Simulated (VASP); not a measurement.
# WS2 (R3m) in VASP: further runs, part 3 of 3

VASP 6.6.1. Earlier steps stand in the parts before.

### 6 Single point, PBEsol

This run uses another cell than the first one, of 18.22 Å³/atom, 1.025 times its volume.

INCAR reads:

```
PREC = Accurate
ENCUT = 520
EDIFF = 1E-7
ISMEAR = 0
SIGMA = 0.05
LREAL = False
LASPH = True
NELM = 100
ALGO = Normal
ISIF = 2
LWAVE = False
LCHARG = True
GGA = PS
LELF = True
LVHAR = True
NBANDS = 20
```

KPOINTS reads:

```
Automatic mesh
0
Gamma
  12 12 12
```

POSCAR reads:

```
WS2
1.0
    1.5738034030      0.9086358184      6.3704647103
   -1.5738034030      0.9086358184      6.3704647103
    0.0000000000     -1.8172716367      6.3704647103
W S
1 2
Direct
    0.9993284864      0.9993284864      0.9993284864
    0.7479630318      0.7479630318      0.7479630318
    0.5840084819      0.5840084819      0.5840084819
```

Potentials or basis: VASP PAW PBE potentials, release 64 (W_sv, S).

Started as:

```console
$ cat potpaw_PBE.64/W_sv/POTCAR potpaw_PBE.64/S/POTCAR > POTCAR
$ mpirun -np 1 vasp_std > vasp.out
```

OUTCAR:

```text
PREC = Accurate
   ENCUT = 520
   EDIFF = 1E-7
   ISMEAR = 0
   LREAL = False
   LASPH = True
   NELM = 100
   ISIF = 2
   GGA = PS

 ion  position               nearest neighbor table
   1  0.999  0.999  0.999-   2 2.40   2 2.40   2 2.40   3 2.40   3 2.40   3 2.40
   2  0.748  0.748  0.748-   1 2.40   1 2.40   1 2.40
   3  0.584  0.584  0.584-   1 2.40   1 2.40   1 2.40

  LATTYP: Found a trigonal (rhomboedric) cell.
 ALAT       =     6.6245978615
 COS(alpha) =     0.8871213217

  Lattice vectors:

 A1 = (   1.5738034030,   0.9086358184,   6.3704647103)
 A2 = (  -1.5738034030,   0.9086358184,   6.3704647103)
 A3 = (   0.0000000000,  -1.8172716367,   6.3704647103)

Analysis of symmetry for initial positions (statically):
=====================================================================
 Subroutine PRICEL returns:
 Original cell was already a primitive cell.

 Routine SETGRP: Setting up the symmetry group for a
 trigonal (rhombohedral) supercell.

 Subroutine GETGRP returns: Found  6 space group operations
 (whereof  6 operations were pure point group operations)
 out of a pool of 12 trial point group operations.

The static configuration has the point symmetry C_3v.

Analysis of symmetry for dynamics (positions and initial velocities):
=====================================================================
 Subroutine PRICEL returns:
 Original cell was already a primitive cell.

 Routine SETGRP: Setting up the symmetry group for a
 trigonal (rhombohedral) supercell.

 Subroutine GETGRP returns: Found  6 space group operations
 (whereof  6 operations were pure point group operations)
 out of a pool of 12 trial point group operations.

The dynamic configuration has the point symmetry C_3v.

 Subroutine INISYM returns: Found  6 space group operations
 (whereof  6 operations are pure point group operations),
 and found     1 'primitive' translations

----------------------------------------------------------------------------------------

                                     Primitive cell

  volume of cell :      54.6591

  direct lattice vectors                    reciprocal lattice vectors
     1.573803403  0.908635818  6.370464710     0.317701689  0.183425156  0.052324807
    -1.573803403  0.908635818  6.370464710    -0.317701689  0.183425156  0.052324807
     0.000000000 -1.817271637  6.370464710     0.000000000 -0.366850312  0.052324807

  length of vectors
     6.624597862  6.624597862  6.624597862     0.370563135  0.370563135  0.370563135

  position of ions in fractional coordinates (direct lattice)
     0.999328486  0.999328486  0.999328486
     0.747963032  0.747963032  0.747963032
     0.584008482  0.584008482  0.584008482

  ion indices of the primitive-cell ions
   primitive index   ion index
                 1           1
                 2           2
                 3           3

----------------------------------------------------------------------------------------

 KPOINTS: Automatic mesh

Automatic generation of k-mesh.
 Grid dimensions read from file:
 generate k-points for:   12   12   12

 Generating k-lattice:

  Cartesian coordinates                     Fractional coordinates (reciprocal lattice)
     0.026475141  0.015285430  0.004360401     0.083333333  0.000000000 -0.000000000
    -0.026475141  0.015285430  0.004360401     0.000000000  0.083333333 -0.000000000
     0.000000000 -0.030570859  0.004360401    -0.000000000 -0.000000000  0.083333333

  Length of vectors
     0.030880261  0.030880261  0.030880261

  Shift w.r.t. Gamma in fractional coordinates (k-lattice)
     0.000000000  0.000000000  0.000000000

 Subroutine IBZKPT returns following result:
 ===========================================

 Found    189 irreducible k-points:

 Following reciprocal coordinates:
            Coordinates               Weight
  0.000000  0.000000  0.000000      1.000000
  0.083333  0.000000  0.000000      6.000000
  0.166667 -0.000000 -0.000000      6.000000
  0.250000 -0.000000 -0.000000      6.000000
  0.333333  0.000000 -0.000000      6.000000
  0.416667  0.000000  0.000000      6.000000
[... 16 lines left out ...]
  0.500000  0.166667 -0.000000     12.000000
 -0.416667  0.166667 -0.000000     12.000000
 [... further k-points ...]
   k-points           NKPTS =    189   k-points in BZ     NKDIM =    189   number of bands    NBANDS=     20
   number of dos      NEDOS =    301   number of ions     NIONS =      3
   total plane-waves  NPLWV = 125000
   dimension x,y,z NGX =    50 NGY =   50 NGZ =   50
   dimension x,y,z NGXF=   100 NGYF=  100 NGZF=  100
   ions per type =               1   2
   NGX,Y,Z   is equivalent  to a cutoff of  12.55, 12.55, 12.55 a.u.
   NGXF,Y,Z  is equivalent  to a cutoff of  25.10, 25.10, 25.10 a.u.
 SYSTEM =  unknown system
   PREC   = accura    normal or accurate (medium, high low for compatibility)
   ISTART =      0    job   : 0-new  1-cont  2-samecut
   ICHARG =      2    charge: 1-file 2-atom 10-const
   ISPIN  =      1    spin polarized calculation?
   LNONCOLLINEAR =      F non collinear calculations
   LSORBIT =      F    spin-orbit coupling
   LASPH  =      T    aspherical Exc in radial PAW
   ENCUT  =  520.0 eV  38.22 Ry    6.18 a.u.  12.32 12.32 12.32*2*pi/ulx,y,z
   NELM   =    100;   NELMIN=  2; NELMDL= -5     # of ELM steps
   EDIFF  = 0.1E-06   stopping-criterion for ELM
   LREAL  =      F    real-space projection
   EDIFFG = 0.1E-05   stopping-criterion for IOM
   NSW    =      0    number of steps for IOM
   IBRION =     -1    ionic relax: 0-MD 1-quasi-New 2-CG
   NFREE  =      0    steps in history (QN), initial steepest desc. (CG)
   ISIF   =      2    stress and relaxation
   ISYM   =      2    0-nonsym 1-usesym 2-fastsym
   POTIM  = 0.5000    time-step for ionic-motion
   TEBEG  =    0.0;   TEEND  =   0.0 temperature during run
   PSTRESS=    0.0 pullay stress
   NELECT =      26.0000    total number of electrons
   NUPDOWN=      -1.0000    fix difference up-down
   EMIN   =  10.00;   EMAX   =-10.00  energy-range for DOS
   EFERMI =   0.00;   METHOD = LEGACY
   ISMEAR =     0;   SIGMA  =   0.05  broadening in eV -4-tet -1-fermi 0-gaus
   EFERMI_NEDOS =   21; number of points for ismear=-14 and -15
   IALGO  =     38    algorithm
   IMIX   =      4    mixing-type and parameters
     AMIX     =   0.40;   BMIX     =  1.00
     AMIX_MAG =   1.60;   BMIX_MAG =  1.00
  volume/ion in A,a.u.               =      18.22       122.95
  Fermi-wavevector in a.u.,A,eV,Ry     =   1.277944  2.414963 22.220219  1.633140
  Thomas-Fermi vector in A             =   2.410515
   LORBIT       =      0    0 simple, 1 ext, 2 COOP (PROOUT), +10 PAW based schemes
   GGA     = PS    functional components
   LHFCALC =     F    Hartree Fock is set to
   AEXX    =    0.0000 exact exchange contribution
   IVDW    =     0    specifies the selected vdW correction
   LEPSILON=     F    determine dielectric tensor
   LRPA    =     F    only Hartree local field effects (RPA)
 non-spin polarized calculation
 Gauss-broadening in eV      SIGMA  =   0.05
  energy-cutoff  :      520.00
  volume of cell :       54.66
 maximum number of plane-waves:      1486
 NGX is ok and might be reduce to    50
   NGX = 25   NGY = 25   NGZ = 25

 number of electron      26.0000000 magnetization

 Free energy of the ion-electron system (eV)
  ---------------------------------------------------
  ext. energy  EPLUGINS =         0.00000000
  ---------------------------------------------------
  free energy    TOTEN  =       -25.27355836 eV

  energy without entropy =      -25.27355836  energy(sigma->0) =      -25.27355836

 E-fermi :   7.1249     XC(G=0): -10.9080

 val. band max:        6.9149769826   @ k =   0.5000   0.5000   0.5000
 cond. band min:       8.0781316122   @ k =  -0.1667   0.1667   0.0000
 fundamental gap:      1.1631546296
 Fermi energy:         7.1248875154

 k-point     1 :       0.0000    0.0000    0.0000
  band No.  band energies     occupation
      1     -67.5088      2.00000
      2     -31.7869      2.00000
      3     -31.5931      2.00000
      4     -31.5931      2.00000
      5      -8.5746      2.00000
      6      -6.6629      2.00000
[... 12 lines left out ...]
     19      14.9084      0.00000
[... 513 lines left out ...]
      4     -31.7122      2.00000
      5      -6.1012      2.00000
      6      -5.9024      2.00000
[... 12 lines left out ...]
     19      15.1551      0.00000
     20      15.4863      0.00000

 [... further k-points ...]

------------------------ aborting loop because EDIFF is reached ----------------------------------------

  FORCE on cell =-STRESS in cart. coord.  units (eV):
  Direction    XX          YY          ZZ          XY          YZ          ZX
  --------------------------------------------------------------------------------------
  -------------------------------------------------------------------------------------
  Total        0.0294577      0.0294577      0.0501022      0.0000000      0.0000000      0.0000000
  in kB        0.8634694      0.8634694      1.4686025      0.0000000      0.0000000      0.0000000
  external PRESSURE =       1.0651804 kB  Pullay stress =       0.0000000 kB

 VOLUME and BASIS-vectors are now :
 -----------------------------------------------------------------------------
  energy-cutoff  :      520.00
  volume of cell :       54.66
      direct lattice vectors                 reciprocal lattice vectors
     1.573803403  0.908635818  6.370464710     0.317701689  0.183425156  0.052324807
    -1.573803403  0.908635818  6.370464710    -0.317701689  0.183425156  0.052324807
     0.000000000 -1.817271637  6.370464710     0.000000000 -0.366850312  0.052324807

 POSITION                                       TOTAL-FORCE (eV/Angst)
 -----------------------------------------------------------------------------------
      0.00000      0.00000     19.09856         0.000000     -0.000000     -0.000139
      0.00000      0.00000     14.29462         0.000000      0.000000      0.020794
      0.00000      0.00000     11.16122         0.000000     -0.000000     -0.020656
 -----------------------------------------------------------------------------------
    total drift:                               -0.000000      0.000000      0.000177

  FREE ENERGIE OF THE ION-ELECTRON SYSTEM (eV)
  ---------------------------------------------------
  free  energy   TOTEN  =       -25.2735583597 eV

  energy  without entropy=      -25.2735583597  energy(sigma->0) =      -25.27355836
```

OSZICAR:

```text
N       E                     dE             d eps       ncg     rms          rms(c)
DAV:   1     0.198800365843E+03    0.19880E+03   -0.12966E+04  7560   0.129E+03
DAV:   2    -0.158665214740E+02   -0.21467E+03   -0.20752E+03  8860   0.342E+02
DAV:   3    -0.264052307262E+02   -0.10539E+02   -0.10427E+02  9656   0.712E+01
DAV:   4    -0.265565723702E+02   -0.15134E+00   -0.15123E+00  9172   0.923E+00
DAV:   5    -0.265592520377E+02   -0.26797E-02   -0.26795E-02  9484   0.129E+00    0.280E+01
DAV:   6    -0.254625141944E+02    0.10967E+01   -0.53139E+00  8352   0.159E+01    0.113E+01
DAV:   7    -0.253265595469E+02    0.13595E+00   -0.12557E+00  8004   0.629E+00    0.538E+00
DAV:   8    -0.252752315580E+02    0.51328E-01   -0.25919E-01  8812   0.340E+00    0.120E+00
DAV:   9    -0.252738921148E+02    0.13394E-02   -0.11991E-02  9504   0.739E-01    0.544E-01
DAV:  10    -0.252735905376E+02    0.30158E-03   -0.44452E-03  8940   0.468E-01    0.539E-02
DAV:  11    -0.252735429938E+02    0.47544E-04   -0.53518E-04  8516   0.157E-01    0.578E-02
DAV:  12    -0.252735572952E+02   -0.14301E-04   -0.83899E-05  8668   0.712E-02    0.192E-02
DAV:  13    -0.252735581853E+02   -0.89009E-06   -0.13418E-05  8864   0.267E-02    0.518E-03
DAV:  14    -0.252735582999E+02   -0.11469E-06   -0.13150E-06  9048   0.711E-03    0.315E-03
DAV:  15    -0.252735583597E+02   -0.59727E-07   -0.25946E-07  8696   0.355E-03
   1 F= -.25273558E+02 E0= -.25273558E+02  d E =-.362671E-12
```

stdout:

```text
POSCAR found type information on POSCAR W S
 POSCAR found :  2 types and       3 ions
 scaLAPACK will be used
 -----------------------------------------------------------------------------
|                                                                             |
|                                                                             |
|     You enforced a specific xc type in the INCAR file but a different       |
|     I HOPE YOU KNOW WHAT YOU ARE DOING!                                     |
|                                                                             |
 -----------------------------------------------------------------------------

 LDA part: xc-table for (Slater+PW92), standard interpolation
 POSCAR, INCAR and KPOINTS ok, starting setup
 FFT: planning ... GRIDC
 FFT: planning ... GRID_SOFT
 FFT: planning ... GRID
 WAVECAR not read
 entering main loop
```

Run time: 8.2 min. Hardware: 1 thread of Intel Xeon Platinum 8559C (Emerald Rapids), shared host; peak memory 0.46 GiB.

What came out:

| Property | Result |
| --- | --- |
| Free energy | -25.2736 eV |
| Pressure | 0.1 GPa |
| Largest force | 0.021 eV/Å |
| Band gap on the k mesh | 1.16 eV, indirect (least direct gap 1.93 eV) |

Forces on the atoms (eV/Å):
```
W    0.000  0.000  0.000
S    0.000  0.000  0.021
S    0.000  0.000 -0.021
```

Caveat: the PAW data sets were made with another functional, which shifts forces and pressure a little; spin-orbit coupling is left out, which moves the levels of the heavy elements. A k mesh can miss the band edges.

### 7 Summary

| task | cell | cutoff (eV) | smearing | gap on the mesh (eV) | pressure (GPa) | largest force (eV/Å) |
| --- | --- | --- | --- | --- | --- | --- |
| single point | a = 6.778 Å, angles 26.2°, 3 atoms | 520 | gaussian 0.02 eV | 0.96 | 10.4 | 5.35 |
| single point | a = 6.560 Å, angles 27.7°, 3 atoms | 520 | gaussian 0.02 eV | 1.01 | -5.0 | 1.89 |
| single point | a = 6.765 Å, angles 27.7°, 3 atoms | 520 | gaussian 0.02 eV | 0.96 | -18.3 | 3.58 |
| relaxation of shape and atoms at fixed volume | relaxed from a = 6.690 Å, angles 27.5°, 3 atoms | 600 | gaussian 0.02 eV | 1.29 | -0.3 | - |
| single point | a = 6.625 Å, angles 27.5°, 3 atoms | 520 | gaussian 0.05 eV | 1.16 | 0.1 | 0.02 |

Alike in all rows: level PBEsol; potentials or basis VASP PAW PBE potentials, release 64 (W_sv, S); no spin polarisation; k mesh 12 × 12 × 12.

Caveats: the PAW data sets were made with another functional, which shifts forces and pressure a little; spin-orbit coupling is left out, which moves the levels of the heavy elements.

Absolute energies hang on the potentials; compare differences alone.
